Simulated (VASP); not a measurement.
Runs of VASP 6.6.1 on TaN. The structure is that of space group P-6m2 (No. 187), or close to it. The cells are those of the table. 

```csv
level,potentials or basis,spin,fixed moment (μB),cell,k mesh,cutoff (eV),smearing,gap on the mesh (eV),pressure (GPa),moment (μB)
PBEsol,"VASP PAW PBE potentials, release 64 (Ta_pv, N)",off,-,"a = 2.909, b = 2.909, c = 2.941 Å, angles 90.0, 90.0, 120.0°, 2 atoms",10 × 10 × 9,600,fermi-dirac 0.05 eV,none,(a),-
RPBE,"VASP PAW PBE potentials, release 64 (Ta_pv, N)","non-collinear, zero start, SOC",-,"a = 2.938, b = 2.938, c = 2.883 Å, angles 90.0, 90.0, 120.0°, 2 atoms",10 × 10 × 9,600,fermi-dirac 0.1 eV,-,10.4,0.00
PBEsol,"VASP PAW PBE potentials, release 64 (Ta_pv, N)",off,-,"a = 2.881, b = 2.881, c = 2.998 Å, angles 90.0, 90.0, 120.0°, 2 atoms",10 × 10 × 9,600,fermi-dirac 0.05 eV,none,-5.1,-
PBEsol,"VASP PAW PBE potentials, release 64 (Ta_sv_GW, N)","non-collinear, zero start, SOC",-,"a = 3.014, b = 3.014, c = 2.958 Å, angles 90.0, 90.0, 120.0°, 2 atoms",12 × 12 × 11,700,tetrahedron,-,(b),0.00
PBEsol+D4,"VASP PAW PBE potentials, release 64 (Ta_pv, N)",collinear,1.0,"a = 2.898, b = 2.898, c = 2.844 Å, angles 90.0, 90.0, 120.0°, 2 atoms",11 × 11 × 9,600,tetrahedron,-,16.1,1.00
```

Alike in all rows: task single point.

Task: Estimate the missing entries.

Result: (a) -4.8; (b) -27.1.

Caveats: the PAW data sets were made with another functional, which shifts forces and pressure a little; spin-orbit coupling is left out, which moves the levels of the heavy elements (at least some runs); the cell stands under pressure (at least some runs); the stress differs along the axes, from -17 to 2 GPa (at least some runs); the stress differs along the axes, from -30 to 7 GPa (at least some runs); the cell stands under tension (at least some runs); the total moment is fixed, so each spin has its own Fermi level and the state may be an excited one (at least some runs).

A k mesh can miss the band edges, and rows without SOC leave out spin-orbit coupling on Ta.

A gap of «none» marks levels without a gap at the run's occupations.

The runs don't all hold the same shells in valence.

Wall time of the runs with 2 atoms in the input: PBEsol single point (2 runs), 13 to 14 s each; PBEsol+D4 single point, 33 s; RPBE single point with spin-orbit coupling, 2 min; PBEsol single point with spin-orbit coupling, 3.7 min. They ran on one MPI rank of various AMD EPYC and Intel Xeon processors. Launch command of the longest: `mpirun -np 1 vasp_ncl > vasp.out`. The times give a sense of scale, and aren't a controlled comparison. The hosts were shared with other jobs, which can slow a run.
